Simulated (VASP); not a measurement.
# InSbHCl in VASP: a series of runs

Runs on InSbHCl. Level: PBE+D3(BJ). Tasks: single point.

Everything below comes from runs of VASP 6.6.1. Logs are shortened: lines on timing, memory, paths and dates and some standing lists are left out, and cuts for length are marked.

### Step 1. The cell of the first run

The cell holds a slab with vacuum, 4 atoms: a = 4.645 Å, b = 4.645 Å, c = 18.775 Å, α = 90.00°, β = 90.00°, γ = 120.00°.

### Step 2. Single point, PBE+D3(BJ)

Input file INCAR:

```
  ALGO = Normal
  DIPOL = 0.5 0.5 0.299
  EDIFF = 1E-6
  ENCUT = 400
  GGA = PE
  GGA_COMPAT = F
  IDIPOL = 3
  ISIF = 2
  ISMEAR = 0
  IVDW = 12
  LASPH = T
  LCHARG = T
  LDIPOL = T
  LELF = T
  LREAL = F
  LVACPOTAV = T
  LVHAR = T
  LWAVE = F
  NBANDS = 21
  NELM = 120
  NELMDL = -8
  PREC = Accurate
  SIGMA = 0.05
```

Input file KPOINTS:

```
k-points
0
Gamma
  6 6 1
```

Input file POSCAR:

```
InSbHCl
1.0
    4.6453219063      0.0000000000      0.0000000000
   -2.3226609532      4.0229667796      0.0000000000
    0.0000000000      0.0000000000     18.7745581424
In Sb Cl H
1 1 1 1
Direct
    0.3333333333      0.6666666667      0.2543100139
    0.6666666667      0.3333333333      0.2130542817
   -0.1349128715      0.1349128715      0.3650982404
    0.1349128715     -0.1349128715      0.3650982404
```

Potentials or basis: VASP PAW PBE potentials, release 64 (In_d, Sb, Cl, H).

Launch:

```console
$ cat potpaw_PBE.64/In_d/POTCAR potpaw_PBE.64/Sb/POTCAR potpaw_PBE.64/Cl/POTCAR potpaw_PBE.64/H/POTCAR > POTCAR
$ mpirun -np 1 vasp_std > vasp.out
```

OUTCAR:

```text
EDIFF = 1E-6
   ENCUT = 400
   GGA = PE
   ISIF = 2
   ISMEAR = 0
   IVDW = 12
   LASPH = T
   LREAL = F
   NELM = 120
   NELMDL = -8
   PREC = Accurate
 IVDW          = 12

 ion  position               nearest neighbor table
   1  0.333  0.667  0.254-   2 2.79   2 2.79   2 2.79   3 3.13   3 3.13
   2  0.667  0.333  0.213-   1 2.79   1 2.79   1 2.79
   3  0.865  0.135  0.365-   1 3.13   1 3.13
   4  0.135  0.865  0.365-

  LATTYP: Found a hexagonal cell.
 ALAT       =     4.6453219063
 C/A-ratio  =     4.0416054089

  Lattice vectors:

 A1 = (   4.6453219063,   0.0000000000,   0.0000000000)
 A2 = (  -2.3226609532,   4.0229667796,   0.0000000000)
 A3 = (   0.0000000000,   0.0000000000,  18.7745581424)

Analysis of symmetry for initial positions (statically):
=====================================================================
 Subroutine PRICEL returns:
 Original cell was already a primitive cell.

 Routine SETGRP: Setting up the symmetry group for a
 hexagonal supercell.

 Subroutine GETGRP returns: Found  2 space group operations
 (whereof  2 operations were pure point group operations)
 out of a pool of 24 trial point group operations.

The static configuration has the point symmetry C_1h.

Analysis of symmetry for dynamics (positions and initial velocities):
=====================================================================
 Subroutine PRICEL returns:
 Original cell was already a primitive cell.

 Routine SETGRP: Setting up the symmetry group for a
 hexagonal supercell.

 Subroutine GETGRP returns: Found  2 space group operations
 (whereof  2 operations were pure point group operations)
 out of a pool of 24 trial point group operations.

The dynamic configuration has the point symmetry C_1h.

 Subroutine INISYM returns: Found  2 space group operations
 (whereof  2 operations are pure point group operations),
 and found     1 'primitive' translations

----------------------------------------------------------------------------------------

                                     Primitive cell

  volume of cell :     350.8585

  direct lattice vectors                    reciprocal lattice vectors
     4.645321906  0.000000000  0.000000000     0.215270334  0.124286385  0.000000000
    -2.322660953  4.022966780  0.000000000     0.000000000  0.248572771  0.000000000
     0.000000000  0.000000000 18.774558142     0.000000000  0.000000000  0.053263570

  length of vectors
     4.645321906  4.645321906 18.774558142     0.248572771  0.248572771  0.053263570

  position of ions in fractional coordinates (direct lattice)
     0.333333333  0.666666667  0.254310014
     0.666666667  0.333333333  0.213054282
     0.865087129  0.134912871  0.365098240
     0.134912871  0.865087129  0.365098240

  ion indices of the primitive-cell ions
   primitive index   ion index
                 1           1
                 2           2
                 3           3
                 4           4

----------------------------------------------------------------------------------------

 KPOINTS: k-points

Automatic generation of k-mesh.
 Grid dimensions read from file:
 generate k-points for:    6    6    1

 Generating k-lattice:

  Cartesian coordinates                     Fractional coordinates (reciprocal lattice)
     0.035878389  0.020714398  0.000000000     0.166666667  0.000000000  0.000000000
     0.000000000  0.041428795  0.000000000     0.000000000  0.166666667  0.000000000
     0.000000000  0.000000000  0.053263570     0.000000000  0.000000000  1.000000000

  Length of vectors
     0.041428795  0.041428795  0.053263570

  Shift w.r.t. Gamma in fractional coordinates (k-lattice)
     0.000000000  0.000000000  0.000000000

 Subroutine IBZKPT returns following result:
 ===========================================

 Found     13 irreducible k-points:

 Following reciprocal coordinates:
            Coordinates               Weight
  0.000000  0.000000  0.000000      1.000000
  0.166667  0.000000  0.000000      4.000000
 -0.166667  0.166667  0.000000      2.000000
[... 39 lines left out ...]
   NGX = 15   NGY = 15   NGZ = 61

 number of electron      26.0000006 magnetization

 dipolmoment           0.000000      0.000000      0.159573 electrons x Angstroem

 Free energy of the ion-electron system (eV)
  ---------------------------------------------------
  ext. energy  EPLUGINS =         0.00000000
  ---------------------------------------------------
  free energy    TOTEN  =        -9.88000547 eV

  energy without entropy =       -9.87793964  energy(sigma->0) =       -9.87897255

 E-fermi :  -2.7781     XC(G=0):  -3.1021

 val. band max:       -2.8033766671   @ k =   0.3333   0.3333   0.0000
 cond. band min:      -2.7746791193   @ k =   0.0000   0.0000   0.0000
 fundamental gap:      0.0286975478
 Fermi energy:        -2.7781092988

 k-point     1 :       0.0000    0.0000    0.0000
  band No.  band energies     occupation
      1     -17.5102      2.00000
      2     -17.2936      2.00000
      3     -17.2632      2.00000
      4     -17.2220      2.00000
      5     -17.1915      2.00000
      6     -17.1698      2.00000
[... 13 lines left out ...]
     20       2.7455      0.00000
     21       2.9872      0.00000

 k-point     2 :       0.1667    0.0000    0.0000
  band No.  band energies     occupation
      1     -17.5135      2.00000
      2     -17.2941      2.00000
      3     -17.2536      2.00000
      4     -17.2280      2.00000
      5     -17.1944      2.00000
      6     -17.1436      2.00000
[... 13 lines left out ...]
     20       2.9442      0.00000
     21       3.1392      0.00000

 k-point     3 :      -0.1667    0.1667    0.0000
  band No.  band energies     occupation
      1     -17.5043      2.00000
      2     -17.2884      2.00000
      3     -17.2603      2.00000
      4     -17.2237      2.00000
      5     -17.1877      2.00000
      6     -17.1637      2.00000
[... 13 lines left out ...]
     20       2.9232      0.00000
     21       3.1881      0.00000
[... 193 lines left out ...]
 k-point    12 :       0.5000    0.3333    0.0000
  band No.  band energies     occupation
      1     -17.4981      2.00000
      2     -17.2983      2.00000
      3     -17.2510      2.00000
      4     -17.2191      2.00000
      5     -17.1778      2.00000
      6     -17.1146      2.00000
[... 13 lines left out ...]
     20       3.9702      0.00000
     21       4.3123      0.00000

 k-point    13 :       0.3333    0.3333    0.0000
  band No.  band energies     occupation
      1     -17.5143      2.00000
      2     -17.3012      2.00000
      3     -17.2504      2.00000
      4     -17.2154      2.00000
      5     -17.1812      2.00000
      6     -17.0831      2.00000
[... 13 lines left out ...]
     20       3.8864      0.00000
     21       4.0992      0.00000

------------------------ aborting loop because EDIFF is reached ----------------------------------------

 Edisp (eV)   -0.56333

 E8    (eV) :    -0.2535

  FORCE on cell =-STRESS in cart. coord.  units (eV):
  Direction    XX          YY          ZZ          XY          YZ          ZX
  --------------------------------------------------------------------------------------
  -------------------------------------------------------------------------------------
  Total      -1.82787    -0.36808    -1.00764     1.26422    -0.48150     0.83398
  in kB      -8.34687    -1.68081    -4.60136     5.77297    -2.19875     3.80834
  external pressure =       -4.88 kB  Pullay stress =        0.00 kB

 VOLUME and BASIS-vectors are now :
 -----------------------------------------------------------------------------
  energy-cutoff  :      400.00
  volume of cell :      350.86
      direct lattice vectors                 reciprocal lattice vectors
     4.645321906  0.000000000  0.000000000     0.215270334  0.124286385  0.000000000
    -2.322660953  4.022966780  0.000000000     0.000000000  0.248572771  0.000000000
     0.000000000  0.000000000 18.774558142     0.000000000  0.000000000  0.053263570

 POSITION                                       TOTAL-FORCE (eV/Angst)
 -----------------------------------------------------------------------------------
     -0.00000      2.68198      4.77456        -0.285129      0.164619      0.797867
      2.32266      1.34099      4.00000        -0.084785      0.048951     -0.251189
      3.70525      0.54275      6.85456         1.305197     -0.753556     -0.085222
     -1.38259      3.48022      6.85456        -0.935283      0.539986     -0.461455
 -----------------------------------------------------------------------------------
    total drift:                               -0.000260      0.000150     -0.000605

  FREE ENERGIE OF THE ION-ELECTRON SYSTEM (eV)
  ---------------------------------------------------
  free  energy   TOTEN  =       -10.4433334132 eV

  energy  without entropy=      -10.4412675831  energy(sigma->0) =      -10.44230050

 vacuum level on the upper side and lower side of the slab         3.279         1.735
```

Run time: 2.3 min. Hardware: 1 thread of Intel Xeon 8481C, shared host; peak memory 0.37 GiB.

Results:

* Free energy: -10.4433 eV
* Largest force: 1.510 eV/Å
* Band gap on the k mesh: 0.03 eV (least direct gap 0.30 eV)
* Dispersion energy per atom: -0.141 eV

Forces in eV/Å, atoms in the order of the input:
```
In  -0.285  0.165  0.798
Sb  -0.085  0.049 -0.251
Cl   1.305 -0.754 -0.085
H   -0.935  0.540 -0.461
```

Levels at points of the mesh, in eV from the valence-band top:
| k point | band 11 | band 12 | band 13 | band 14 | band 15 | band 16 |
| --- | --- | --- | --- | --- | --- | --- |
| (0.00, 0.00, 0.00) | -1.78 | -0.60 | -0.28 | 0.03 | 0.43 | 3.87 |
| (0.50, 0.00, 0.00) | -2.79 | -1.49 | -0.20 | 0.16 | 1.57 | 3.12 |
| (0.50, 0.50, 0.00) | -2.51 | -1.20 | -0.48 | 0.11 | 1.91 | 2.96 |

Caveat: semilocal functionals underestimate gaps, and a narrow one can read as zero; spin-orbit coupling is left out, which moves the levels of the heavy elements.

### Step 3. Single point, PBE+D3(BJ)

Input file INCAR:

```
PREC = Accurate
ENCUT = 400
EDIFF = 1E-6
ISMEAR = 0
SIGMA = 0.05
LREAL = F
LASPH = T
NELM = 120
ALGO = Normal
ISIF = 2
LWAVE = F
LCHARG = F
LDIPOL = T
IDIPOL = 3
DIPOL = 0.5 0.5 0.299
GGA = PE
IVDW = 12
NBANDS = 21
GGA_COMPAT = F
NELMDL = -8
```

Input file KPOINTS:

```
regular mesh
0
Gamma
  6 6 1
```

Input file POSCAR:

```
InSbHCl
1.0
    4.6453220953      0.0000000000      0.0000000000
   -2.3226610477      4.0229669433      0.0000000000
    0.0000000000      0.0000000000     18.7745578568
In Sb Cl H
1 1 1 1
Direct
    0.3333333333      0.6666666667      0.2543100026
    0.6666666667      0.3333333333      0.2130542850
   -0.0886161893      0.0886161893      0.3650982308
    0.0886161893     -0.0886161893      0.3650982308
```

Potentials or basis: VASP PAW PBE potentials, release 64 (In_d, Sb, Cl, H).

Launch:

```console
$ cat potpaw_PBE.64/In_d/POTCAR potpaw_PBE.64/Sb/POTCAR potpaw_PBE.64/Cl/POTCAR potpaw_PBE.64/H/POTCAR > POTCAR
$ mpirun -np 1 vasp_std > vasp.out
```

Wall time 2.7 min (1 thread of Intel Xeon 8481C, shared host); peak memory 0.37 GiB.

The run converged. Its results:

```yaml
Free_energy: -12.2179 eV
Largest_force: 2.587 eV/Å
Band_gap_on_the_k_mesh: 0.58 eV (least direct gap 0.66 eV)
Dispersion_energy_per_atom: -0.133 eV
```

Forces in eV/Å, atoms in the order of the input:
```
In  -0.009  0.005 -0.378
Sb  -0.255  0.147 -0.413
Cl   2.135 -1.233  0.784
H   -1.871  1.080  0.007
```

Levels at points of the mesh, in eV from the valence-band top:
```csv
k point,band 9,band 10,band 11,band 12,band 13,band 14,band 15,band 16,band 17,band 18
"(0.00, 0.00, 0.00)",-4.50,-4.20,-1.96,-0.17,-0.09,0.58,1.32,3.56,4.03,4.08
"(0.50, 0.00, 0.00)",-5.63,-4.42,-3.90,-1.20,-0.19,0.86,2.17,3.30,5.36,5.93
"(0.50, 0.50, 0.00)",-5.43,-4.37,-3.75,-1.13,-0.49,0.80,2.77,3.40,5.40,5.86
```

Caveat: semilocal functionals underestimate gaps, and a narrow one can read as zero; spin-orbit coupling is left out, which moves the levels of the heavy elements.

### Step 4. Single point, PBE+D3(BJ)

Input file INCAR:

```
SYSTEM = InSbHCl
ALGO = Normal
DIPOL = 0.5 0.5 0.299
EDIFF = 1E-6
ENCUT = 400
GGA = PE
GGA_COMPAT = .False.
IDIPOL = 3
ISIF = 2
ISMEAR = 0
IVDW = 12
LASPH = .True.
LCHARG = .False.
LDIPOL = .True.
LREAL = .False.
LWAVE = .False.
NBANDS = 21
NELM = 120
NELMDL = -8
PREC = Accurate
SIGMA = 0.05
```

Input file KPOINTS:

```
k-points
0
Gamma
  6 6 1
  0 0 0
```

POSCAR, as its differences from that of step 3:

```diff
@@ -10,3 +10,3 @@
     0.6666666667      0.3333333333      0.2130542850
-   -0.0886161893      0.0886161893      0.3650982308
-    0.0886161893     -0.0886161893      0.3650982308
+   -0.0739503964      0.0739503964      0.3650982308
+    0.0739503964     -0.0739503964      0.3650982308
```

Launch:

```console
$ cat potpaw_PBE.64/In_d/POTCAR potpaw_PBE.64/Sb/POTCAR potpaw_PBE.64/Cl/POTCAR potpaw_PBE.64/H/POTCAR > POTCAR
$ mpirun -np 1 vasp_std > vasp.out
```

Wall time 2.5 min (1 thread of Intel Xeon (Emerald Rapids), shared host); peak memory 0.37 GiB.

It converged, with:

```
Free energy                : -12.2083 eV
Largest force              : 3.954 eV/Å
Band gap on the k mesh     : 0.66 eV (least direct gap 0.71 eV)
Dispersion energy per atom : -0.133 eV
```

Forces on the atoms (eV/Å):
```
In   0.026 -0.015 -0.522
Sb  -0.232  0.134 -0.401
Cl  -3.218  1.858  0.851
H    3.424 -1.977  0.072
```

Levels at points of the mesh, in eV from the valence-band top:
```csv
k point,band 9,band 10,band 11,band 12,band 13,band 14,band 15,band 16,band 17,band 18
"(0.00, 0.00, 0.00)",-4.74,-4.48,-1.92,-0.08,-0.05,0.66,2.12,3.55,3.99,4.04
"(0.50, 0.00, 0.00)",-5.69,-4.68,-4.09,-1.15,-0.19,1.10,2.48,4.09,5.19,5.78
"(0.50, 0.50, 0.00)",-5.47,-4.64,-3.97,-1.10,-0.50,0.95,2.78,4.73,5.12,5.67
```

Caveat: semilocal functionals underestimate gaps, and a narrow one can read as zero; spin-orbit coupling is left out, which moves the levels of the heavy elements.

### Step 5. Single point, PBE+D3(BJ)

Input file INCAR:

```
SYSTEM = InSbHCl
PREC = Accurate ; ENCUT = 400
EDIFF = 1E-6 ; ISMEAR = 0
SIGMA = 0.05 ; LREAL = .False.
LASPH = .True. ; NELM = 120
ALGO = Normal ; ISIF = 2
LWAVE = .False. ; LCHARG = .False.
LDIPOL = .True. ; IDIPOL = 3
DIPOL = 0.5 0.5 0.291 ; GGA = PE
IVDW = 12 ; NBANDS = 21
GGA_COMPAT = .False. ; NELMDL = -8
```

Input file KPOINTS:

```
Automatic mesh
0
Gamma
  6 6 1
  0 0 0
```

Input file POSCAR:

```
InSbHCl
1.0
    4.6453219063      0.0000000000      0.0000000000
   -2.3226609532      4.0229667796      0.0000000000
    0.0000000000      0.0000000000     18.7745581424
In Sb Cl H
1 1 1 1
Direct
    0.3333333333      0.6666666667      0.2543100139
    0.6666666667      0.3333333333      0.2130542817
   -0.1349128715      0.1349128715      0.3480538979
    0.1349128715     -0.1349128715      0.3480538979
```

Launch:

```console
$ cat potpaw_PBE.64/In_d/POTCAR potpaw_PBE.64/Sb/POTCAR potpaw_PBE.64/Cl/POTCAR potpaw_PBE.64/H/POTCAR > POTCAR
$ mpirun -np 1 vasp_std > vasp.out
```

Run time: 2.6 min. Hardware: 1 thread of Intel Xeon 8481C, shared host; peak memory 0.37 GiB.

The run converged. Its results:

```
Free energy                : -10.6652 eV
Largest force              : 1.138 eV/Å
Band gap on the k mesh     : zero (bands 13 and 14 overlap by 0.04 eV)
Dispersion energy per atom : -0.146 eV
```

Forces in eV/Å, atoms in the order of the input:
```
In  -0.497  0.287  0.983
Sb  -0.083  0.048 -0.149
Cl   0.702 -0.405 -0.094
H   -0.122  0.071 -0.740
```

Levels at points of the mesh, in eV from the Fermi level:
```tsv
k point	band 9	band 10	band 11	band 12	band 13	band 14	band 15	band 16	band 17	band 18
(0.00, 0.00, 0.00)	-3.44	-3.26	-2.08	-0.76	-0.36	0.13	0.52	3.73	3.95	3.96
(0.50, 0.00, 0.00)	-4.14	-3.27	-3.00	-1.68	-0.09	0.28	1.64	3.61	5.59	5.90
(0.50, 0.50, 0.00)	-4.49	-3.59	-2.73	-1.14	-0.61	-0.03	2.20	3.09	5.54	5.98
```

Caveat: spin-orbit coupling is left out, which moves the levels of the heavy elements.

### Step 6. Single point, PBE+D3(BJ)

Input file INCAR:

```
SYSTEM = InSbHCl
PREC = Accurate
ENCUT = 400
EDIFF = 1E-6
ISMEAR = 0
SIGMA = 0.05
LREAL = .False.
LASPH = .True.
NELM = 120
ALGO = Normal
ISIF = 2
LWAVE = .False.
LCHARG = .True.
LDIPOL = .True.
IDIPOL = 3
DIPOL = 0.5 0.5 0.324
GGA = PE
IVDW = 12
LELF = .True.
LVHAR = .True.
LVACPOTAV = .True.
NBANDS = 21
GGA_COMPAT = .False.
NELMDL = -8
```

Input file KPOINTS:

```
regular mesh
0
Gamma
  6 6 1
  0 0 0
```

POSCAR, as its differences from that of step 5:

```diff
@@ -10,3 +10,3 @@
     0.6666666667      0.3333333333      0.2130542817
-   -0.1349128715      0.1349128715      0.3480538979
-    0.1349128715     -0.1349128715      0.3480538979
+   -0.0801647186      0.0801647186      0.4141007252
+    0.0801647186     -0.0801647186      0.4141007252
```

Potentials or basis: VASP PAW PBE potentials, release 64 (In_d, Sb, Cl, H).

Launch:

```console
$ cat potpaw_PBE.64/In_d/POTCAR potpaw_PBE.64/Sb/POTCAR potpaw_PBE.64/Cl/POTCAR potpaw_PBE.64/H/POTCAR > POTCAR
$ mpirun -np 1 vasp_std > vasp.out
```

Run time: 2.6 min. Hardware: 1 thread of Intel Xeon 8481C, shared host; peak memory 0.37 GiB.

Results (log left out):

```
Free energy                : -12.7447 eV
Largest force              : 0.080 eV/Å
Band gap on the k mesh     : 0.73 eV
Dispersion energy per atom : -0.114 eV
```

Forces on the atoms (eV/Å):
```
In   0.027 -0.016 -0.023
Sb  -0.041  0.024 -0.043
Cl   0.024 -0.014  0.075
H   -0.010  0.006 -0.009
```

Levels at points of the mesh, in eV from the valence-band top:
```
           k point  band 9  band 10  band 11  band 12  band 13  band 14  band 15  band 16  band 17  band 18
(0.00, 0.00, 0.00)   -4.22    -3.88    -2.13     0.00     0.00     0.73     1.88     3.83     3.94     4.10
(0.50, 0.00, 0.00)   -5.07    -4.20    -4.01    -1.16    -0.47     1.22     2.31     3.31     5.51     5.64
(0.50, 0.50, 0.00)   -5.06    -4.00    -3.94    -1.15    -0.55     1.24     2.45     4.24     5.09     5.34
```

Caveat: semilocal functionals underestimate gaps, and a narrow one can read as zero; spin-orbit coupling is left out, which moves the levels of the heavy elements.

### Step 7. Summary

| cell | gap on the mesh (eV) | largest force (eV/Å) |
| --- | --- | --- |
| as given, atomic positions A | 0.03 | 1.51 |
| as given, atomic positions B | 0.58 | 2.59 |
| as given, atomic positions C | 0.66 | 3.95 |
| as given, atomic positions D | none | 1.14 |
| as given, atomic positions E | 0.73 | 0.08 |

Alike in all rows: task single point; level PBE+D3(BJ); potentials or basis VASP PAW PBE potentials, release 64 (In_d, Sb, Cl, H); no spin polarisation; k mesh 6 × 6 × 1; cutoff (eV) 400; smearing gaussian 0.05 eV.

Caveats: spin-orbit coupling is left out, which moves the levels of the heavy elements; semilocal functionals underestimate gaps, and a narrow one can read as zero (at least some runs).

Absolute energies hang on the potentials; compare differences alone.

The gap in the log of VASP goes by the Fermi energy; the results here count the filled bands.